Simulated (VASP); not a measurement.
# PW (zincblende type) (F-43m) in VASP: a series of runs

The runs below take PW (zincblende type) through single point, with LDA.

Program: VASP 6.6.1. These are calculated values, not measurements. Logs are shortened: lines on timing, memory, paths and dates and some standing lists are left out, and cuts for length are marked.

**1. The cell of the first run**

The structure is cubic, space group F-43m (No. 216). Conventional cell: a = 4.506 Å, b = 4.506 Å, c = 4.506 Å, α = 90.00°, β = 90.00°, γ = 90.00°. W (site symmetry -43m) has 4 P at 1.95 Å within 2.6 Å. Within 2.6 Å of P (site symmetry -43m) lie 4 W at 1.95 Å.

**2. Single point, LDA (11.43 Å³/atom)**

The input, INCAR:

```
SYSTEM = PW
ALGO     = Normal         ! electronic algorithm
EDIFF    = 1E-6           ! SCF threshold, eV
ENCUT    = 500            ! plane-wave cutoff, eV
GGA      = CA             ! functional
GGA_COMPAT= .FALSE.      
ISIF     = 2              ! what is computed and relaxed
ISMEAR   = -1             ! smearing method
LASPH    = .TRUE.         ! aspherical terms in the spheres
LCHARG   = .TRUE.         ! write CHGCAR
LELF     = .TRUE.         ! ELF
LREAL    = .FALSE.        ! projectors in reciprocal space
LVHAR    = .TRUE.       
LWAVE    = .FALSE.        ! write WAVECAR
NBANDS   = 16             ! bands
NELM     = 120            ! most SCF steps
PREC     = Accurate       ! precision mode
SIGMA    = 0.1            ! smearing width, eV
```

The input, KPOINTS:

```
k-points
0
G
  12 12 12
  0 0 0
```

The input, POSCAR:

```
PW
1.0
    0.0000000000      2.2528030455      2.2528030455
    2.2528030455      0.0000000000      2.2528030455
    2.2528030455      2.2528030455      0.0000000000
W P
1 1
Direct
    0.0000000000      0.0000000000      0.0000000000
    0.2500000000      0.2500000000      0.2500000000
```

Potentials or basis: VASP PAW LDA potentials, release 64 (W_sv, P).

Run with:

```sh
$ cat potpaw_LDA.64/W_sv/POTCAR potpaw_LDA.64/P/POTCAR > POTCAR
$ mpirun -np 1 vasp_std > vasp.out
```

OUTCAR:

```text
SYSTEM = PW
   EDIFF = 1E-6
   ENCUT = 500
   GGA = CA
   ISIF = 2
   ISMEAR = -1
   LASPH = .TRUE.
   LREAL = .FALSE.
   NELM = 120
   PREC = Accurate

 ion  position               nearest neighbor table
   1  0.000  0.000  0.000-   2 1.95   2 1.95   2 1.95   2 1.95
   2  0.250  0.250  0.250-   1 1.95   1 1.95   1 1.95   1 1.95

  LATTYP: Found a face centered cubic cell.
 ALAT       =     4.5056060910

  Lattice vectors:

 A1 = (   0.0000000000,   2.2528030455,   2.2528030455)
 A2 = (   2.2528030455,   0.0000000000,   2.2528030455)
 A3 = (   2.2528030455,   2.2528030455,   0.0000000000)

Analysis of symmetry for initial positions (statically):
=====================================================================
 Subroutine PRICEL returns:
 Original cell was already a primitive cell.

 Routine SETGRP: Setting up the symmetry group for a
 face centered cubic supercell.

 Subroutine GETGRP returns: Found 24 space group operations
 (whereof 24 operations were pure point group operations)
 out of a pool of 48 trial point group operations.

The static configuration has the point symmetry T_d .

Analysis of symmetry for dynamics (positions and initial velocities):
=====================================================================
 Subroutine PRICEL returns:
 Original cell was already a primitive cell.

 Routine SETGRP: Setting up the symmetry group for a
 face centered cubic supercell.

 Subroutine GETGRP returns: Found 24 space group operations
 (whereof 24 operations were pure point group operations)
 out of a pool of 48 trial point group operations.

The dynamic configuration has the point symmetry T_d .

 Subroutine INISYM returns: Found 24 space group operations
 (whereof 24 operations are pure point group operations),
 and found     1 'primitive' translations

----------------------------------------------------------------------------------------

                                     Primitive cell

  volume of cell :      22.8665

  direct lattice vectors                    reciprocal lattice vectors
     0.000000000  2.252803045  2.252803045    -0.221945723  0.221945723  0.221945723
     2.252803045  0.000000000  2.252803045     0.221945723 -0.221945723  0.221945723
     2.252803045  2.252803045  0.000000000     0.221945723  0.221945723 -0.221945723

  length of vectors
     3.185944620  3.185944620  3.185944620     0.384421268  0.384421268  0.384421268

  position of ions in fractional coordinates (direct lattice)
     0.000000000  0.000000000  0.000000000
     0.250000000  0.250000000  0.250000000

  ion indices of the primitive-cell ions
   primitive index   ion index
                 1           1
                 2           2

----------------------------------------------------------------------------------------

 KPOINTS: k-points

Automatic generation of k-mesh.
 Grid dimensions read from file:
 generate k-points for:   12   12   12

 Generating k-lattice:

  Cartesian coordinates                     Fractional coordinates (reciprocal lattice)
    -0.018495477  0.018495477  0.018495477     0.083333333  0.000000000  0.000000000
     0.018495477 -0.018495477  0.018495477     0.000000000  0.083333333  0.000000000
     0.018495477  0.018495477 -0.018495477     0.000000000  0.000000000  0.083333333

  Length of vectors
     0.032035106  0.032035106  0.032035106

  Shift w.r.t. Gamma in fractional coordinates (k-lattice)
     0.000000000  0.000000000  0.000000000

 Subroutine IBZKPT returns following result:
 ===========================================

 Found     72 irreducible k-points:

 Following reciprocal coordinates:
            Coordinates               Weight
  0.000000  0.000000  0.000000      1.000000
  0.083333  0.000000  0.000000      8.000000
  0.166667  0.000000  0.000000      8.000000
  0.250000  0.000000  0.000000      8.000000
  0.333333  0.000000  0.000000      8.000000
  0.416667  0.000000  0.000000      8.000000
[... 16 lines left out ...]
  0.500000  0.166667  0.000000     24.000000
 -0.416667  0.166667  0.000000     24.000000
 [... further k-points ...]
   k-points           NKPTS =     72   k-points in BZ     NKDIM =     72   number of bands    NBANDS=     16
   number of dos      NEDOS =    301   number of ions     NIONS =      2
   total plane-waves  NPLWV =  13824
   dimension x,y,z NGX =    24 NGY =   24 NGZ =   24
   dimension x,y,z NGXF=    48 NGYF=   48 NGZF=   48
   ions per type =               1   1
   NGX,Y,Z   is equivalent  to a cutoff of  12.52, 12.52, 12.52 a.u.
   NGXF,Y,Z  is equivalent  to a cutoff of  25.05, 25.05, 25.05 a.u.
 SYSTEM =  PW
   PREC   = accura    normal or accurate (medium, high low for compatibility)
   ISTART =      0    job   : 0-new  1-cont  2-samecut
   ICHARG =      2    charge: 1-file 2-atom 10-const
   ISPIN  =      1    spin polarized calculation?
   LNONCOLLINEAR =      F non collinear calculations
   LSORBIT =      F    spin-orbit coupling
   LASPH  =      T    aspherical Exc in radial PAW
   ENCUT  =  500.0 eV  36.75 Ry    6.06 a.u.   5.81  5.81  5.81*2*pi/ulx,y,z
   NELM   =    120;   NELMIN=  2; NELMDL= -5     # of ELM steps
   EDIFF  = 0.1E-05   stopping-criterion for ELM
   LREAL  =      F    real-space projection
   EDIFFG = 0.1E-04   stopping-criterion for IOM
   NSW    =      0    number of steps for IOM
   IBRION =     -1    ionic relax: 0-MD 1-quasi-New 2-CG
   NFREE  =      0    steps in history (QN), initial steepest desc. (CG)
   ISIF   =      2    stress and relaxation
   ISYM   =      2    0-nonsym 1-usesym 2-fastsym
   POTIM  = 0.5000    time-step for ionic-motion
   TEBEG  =    0.0;   TEEND  =   0.0 temperature during run
   PSTRESS=    0.0 pullay stress
   NELECT =      19.0000    total number of electrons
   NUPDOWN=      -1.0000    fix difference up-down
   EMIN   =  10.00;   EMAX   =-10.00  energy-range for DOS
   EFERMI =   0.00;   METHOD = LEGACY
   ISMEAR =    -1;   SIGMA  =   0.10  broadening in eV -4-tet -1-fermi 0-gaus
   EFERMI_NEDOS =   21; number of points for ismear=-14 and -15
   IALGO  =     38    algorithm
   IMIX   =      4    mixing-type and parameters
     AMIX     =   0.40;   BMIX     =  1.00
     AMIX_MAG =   1.60;   BMIX_MAG =  1.00
  volume/ion in A,a.u.               =      11.43        77.16
  Fermi-wavevector in a.u.,A,eV,Ry     =   1.539074  2.908428 32.228780  2.368748
  Thomas-Fermi vector in A             =   2.645353
   LORBIT       =      0    0 simple, 1 ext, 2 COOP (PROOUT), +10 PAW based schemes
   GGA     = CA    functional components
   LHFCALC =     F    Hartree Fock is set to
   AEXX    =    0.0000 exact exchange contribution
   IVDW    =     0    specifies the selected vdW correction
   LEPSILON=     F    determine dielectric tensor
   LRPA    =     F    only Hartree local field effects (RPA)
 non-spin polarized calculation
  energy-cutoff  :      500.00
  volume of cell :       22.87
 maximum number of plane-waves:       604
   NGX = 11   NGY = 11   NGZ = 11

 number of electron      18.9999999 magnetization

 Free energy of the ion-electron system (eV)
  ---------------------------------------------------
  ext. energy  EPLUGINS =         0.00000000
  ---------------------------------------------------
  free energy    TOTEN  =       -11.98806112 eV

  energy without entropy =      -11.94068540  energy(sigma->0) =      -11.96437326

 E-fermi :  14.0533     XC(G=0): -13.8281

 val. band max:       13.9521310550   @ k =  -0.3333   0.4167   0.1667
 cond. band min:      14.0925441730   @ k =   0.4167   0.0833   0.0000
 fundamental gap:      0.1404131180
 Fermi energy:        14.0533205961

 k-point     1 :       0.0000    0.0000    0.0000
  band No.  band energies     occupation
      1     -58.6209      2.00000
      2     -23.5868      2.00000
      3     -23.5868      2.00000
      4     -23.5868      2.00000
      5      -1.1817      2.00000
      6       7.4819      2.00000
[... 8 lines left out ...]
     15      29.8700      0.00000
     16      31.0527      0.00000

 k-point     2 :       0.0833    0.0000    0.0000
  band No.  band energies     occupation
      1     -58.6186      2.00000
      2     -23.6310      2.00000
      3     -23.5925      2.00000
      4     -23.5925      2.00000
      5      -0.9850      2.00000
      6       7.3674      2.00000
[... 8 lines left out ...]
     15      29.1065      0.00000
     16      30.2615      0.00000

 k-point     3 :       0.1667    0.0000    0.0000
  band No.  band energies     occupation
      1     -58.6123      2.00000
      2     -23.7501      2.00000
      3     -23.6083      2.00000
      4     -23.6083      2.00000
      5      -0.4393      2.00000
      6       7.1178      2.00000
[... 8 lines left out ...]
     15      26.4386      0.00000
     16      28.5200      0.00000

 k-point     4 :       0.2500    0.0000    0.0000
  band No.  band energies     occupation
      1     -58.6035      2.00000
      2     -23.9085      2.00000
      3     -23.6298      2.00000
      4     -23.6298      2.00000
      5       0.3175      2.00000
      6       6.9447      2.00000
[... 8 lines left out ...]
     15      24.9379      0.00000
     16      27.4087      0.00000

 k-point     5 :       0.3333    0.0000    0.0000
  band No.  band energies     occupation
      1     -58.5948      2.00000
      2     -24.0625      2.00000
      3     -23.6511      2.00000
      4     -23.6511      2.00000
      5       1.0587      2.00000
      6       7.0514      2.00000
[... 8 lines left out ...]
     15      26.6337      0.00000
     16      28.3018      0.00000

 k-point     6 :       0.4167    0.0000    0.0000
  band No.  band energies     occupation
      1     -58.5884      2.00000
      2     -24.1726      2.00000
      3     -23.6666      2.00000
      4     -23.6666      2.00000
      5       1.5551      2.00000
      6       7.4450      2.00000
[... 8 lines left out ...]
     15      29.1553      0.00000
     16      29.6955      0.00000
[... 267 lines left out ...]
 k-point    21 :       0.3333    0.1667    0.0000
  band No.  band energies     occupation
      1     -58.5948      2.00000
      2     -23.9786      2.00000
      3     -23.6956      2.00000
      4     -23.6919      2.00000
      5       1.1425      2.00000
      6       6.3140      2.00000
[... 8 lines left out ...]
     15      25.9116      0.00000
     16      27.3145      0.00000

 k-point    22 :       0.4167    0.1667    0.0000
  band No.  band energies     occupation
      1     -58.5876      2.00000
      2     -24.0889      2.00000
      3     -23.7315      2.00000
      4     -23.7057      2.00000
      5       1.7893      2.00000
      6       6.5317      2.00000
[... 8 lines left out ...]
     15      27.0687      0.00000
     16      27.9256      0.00000

 k-point    23 :       0.5000    0.1667    0.0000
  band No.  band energies     occupation
      1     -58.5831      2.00000
      2     -24.1538      2.00000
      3     -23.7644      2.00000
      4     -23.7066      2.00000
      5       2.1605      2.00000
      6       6.9629      2.00000
[... 8 lines left out ...]
     15      28.0234      0.00000
     16      28.4718      0.00000

 k-point    24 :      -0.4167    0.1667    0.0000
  band No.  band energies     occupation
      1     -58.5826      2.00000
      2     -24.1591      2.00000
      3     -23.7842      2.00000
      4     -23.6945      2.00000
      5       2.2095      2.00000
      6       7.2990      2.00000
[... 8 lines left out ...]
     15      28.0610      0.00000
     16      28.5656      0.00000

 [... further k-points ...]

------------------------ aborting loop because EDIFF is reached ----------------------------------------

  FORCE on cell =-STRESS in cart. coord.  units (eV):
  Direction    XX          YY          ZZ          XY          YZ          ZX
  --------------------------------------------------------------------------------------
  -------------------------------------------------------------------------------------
  Total       31.3946152     31.3946152     31.3946152      0.0000000     -0.0000000      0.0000000
  in kB     2199.7132862   2199.7132862   2199.7132862      0.0000000     -0.0000000      0.0000000
  external PRESSURE =    2199.7132862 kB  Pullay stress =       0.0000000 kB

 VOLUME and BASIS-vectors are now :
 -----------------------------------------------------------------------------
  energy-cutoff  :      500.00
  volume of cell :       22.87
      direct lattice vectors                 reciprocal lattice vectors
     0.000000000  2.252803045  2.252803045    -0.221945723  0.221945723  0.221945723
     2.252803045  0.000000000  2.252803045     0.221945723 -0.221945723  0.221945723
     2.252803045  2.252803045  0.000000000     0.221945723  0.221945723 -0.221945723

 POSITION                                       TOTAL-FORCE (eV/Angst)
 -----------------------------------------------------------------------------------
      0.00000      0.00000      0.00000        -0.000000     -0.000000     -0.000000
      1.12640      1.12640      1.12640         0.000000      0.000000      0.000000
 -----------------------------------------------------------------------------------
    total drift:                               -0.000001     -0.000001     -0.000001

  FREE ENERGIE OF THE ION-ELECTRON SYSTEM (eV)
  ---------------------------------------------------
  free  energy   TOTEN  =       -11.9880611179 eV

  energy  without entropy=      -11.9406854018  energy(sigma->0) =      -11.96437326
```

It took 16 s on 1 thread of Intel Xeon 8481C, shared host; peak memory 0.14 GiB.

What came out:

| Item | Value |
| --- | --- |
| Free energy | -11.9881 eV |
| Pressure | 220.0 GPa |
| Band gap on the k mesh | zero (an odd number of electrons rules out a gap without spin polarisation) |

Caveat: the cell stands under pressure; spin-orbit coupling is left out, which moves the levels of the heavy elements; an odd number of electrons without spin polarisation forces a metal; a magnetic or distorted state may lie lower.

[end of part 1 of 2]

The gap in the log of VASP goes by the Fermi energy; the results here count the filled bands.